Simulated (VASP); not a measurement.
BaAlSiH, 4 atoms in the cell. It takes space group P3m1 (No. 156, trigonal). The conventional cell has a = 4.339 Å, b = 4.339 Å, c = 5.243 Å, α = 90.00°, β = 90.00°, γ = 120.00°. Within 3.5 Å of Ba (site symmetry 3m) lie 3 H at 2.60 Å and 3 Si at 3.47 Å and 3 Al at 3.48 Å. Within 2.3 Å of Al (site symmetry 3m) lie 1 H at 1.72 Å. Si (site symmetry 3m) has 3 Al at 2.54 Å and 3 H at 3.30 Å and 3 Ba at 3.47 Å within 3.5 Å. Within 2.3 Å of H (site symmetry 3m) lie 1 Al at 1.72 Å.  This cell differs from its parent crystal: in-plane strain +0.005.

```yaml
Program: VASP 6.6.1
Task: single point
Functional: r2SCAN
Potentials_or_basis: VASP PAW PBE potentials, release 64 (Ba_sv, Al, Si, H)
Cutoff: 550 eV
k_mesh: 6 × 6 × 4
Occupations: gaussian, width 0.01 eV
Spin: no spin polarisation
Dipole_correction: no
Further_INCAR_settings: ALGO = Normal; EDIFF = 1e-06; NBANDS = 17
```

Potentials or basis: VASP PAW PBE potentials, release 64 (Ba_sv, Al, Si, H).

The run is started by

```sh
$ cat potpaw_PBE.64/Ba_sv/POTCAR potpaw_PBE.64/Al/POTCAR potpaw_PBE.64/Si/POTCAR potpaw_PBE.64/H/POTCAR > POTCAR
$ cp INCAR.step1 INCAR
$ mpirun -np 1 vasp_std > vasp.out
$ cp INCAR.step2 INCAR
$ mpirun -np 1 vasp_std > vasp.out
```

Hardware: 1 thread of Intel Xeon 8481C, on a shared host.

How long does it take, and how much memory?

Wall time 2.4 min on 1 thread of Intel Xeon 8481C, on a shared host, peak memory 0.26 GiB. Counts: k points 24.
